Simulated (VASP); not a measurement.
# Mg2Ga2O3: single point with PBE

Crystal: Mg2Ga2O3.

```
Mg Ga O
1.0
     5.18491    0.00000    0.00000
    -2.59246    4.49027    0.00000
     0.00000    0.00000    5.35233
Mg Ga O
2 2 3
Direct
  0.00000 0.00000 0.95621
  0.00000 0.00000 0.45621
  0.66667 0.33333 0.72040
  0.66667 0.33333 0.19204
  0.50113 0.49887 0.95617
  0.50113 0.00226 0.95617
  0.99774 0.49887 0.95617
```

The cell was generated, and may not be a known phase.

| Property | Result |
| --- | --- |
| Program | VASP 6.6.1 |
| Task | single point |
| Functional | PBE |
| Potentials or basis | VASP PAW PBE potentials, release 64 (Mg, Ga_d, O) |
| Cutoff | 600 eV |
| k mesh | 3 × 3 × 3 |
| Occupations | gaussian, width 0.15 eV |
| Spin | no spin polarisation |

The pressure is 0.4 GPa. The largest force is 0.109 eV/Å and the band gap on the k mesh is 0.29 eV.

Forces in eV/Å, atoms in the order of the input:
```
Mg   0.000  0.000  0.000
Mg   0.000  0.000  0.000
Ga   0.000  0.000 -0.109
Ga   0.000  0.000  0.105
O   -0.057  0.033  0.001
O    0.000 -0.066  0.001
O    0.057  0.033  0.001
```

Levels at points of the mesh, in eV from the valence-band top:
```
           k point  band 21  band 22  band 23  band 24  band 25  band 26  band 27  band 28
(0.00, 0.00, 0.00)    -0.47    -0.42    -0.02    -0.02     1.65     2.47     2.47     3.84
```

Run time: 56 s on 1 thread of Intel Xeon 8481C, with other jobs on the host, peak memory 0.29 GiB.

Caveat: the k points lie up to 0.47 Å⁻¹ apart. A k mesh can miss the band edges.
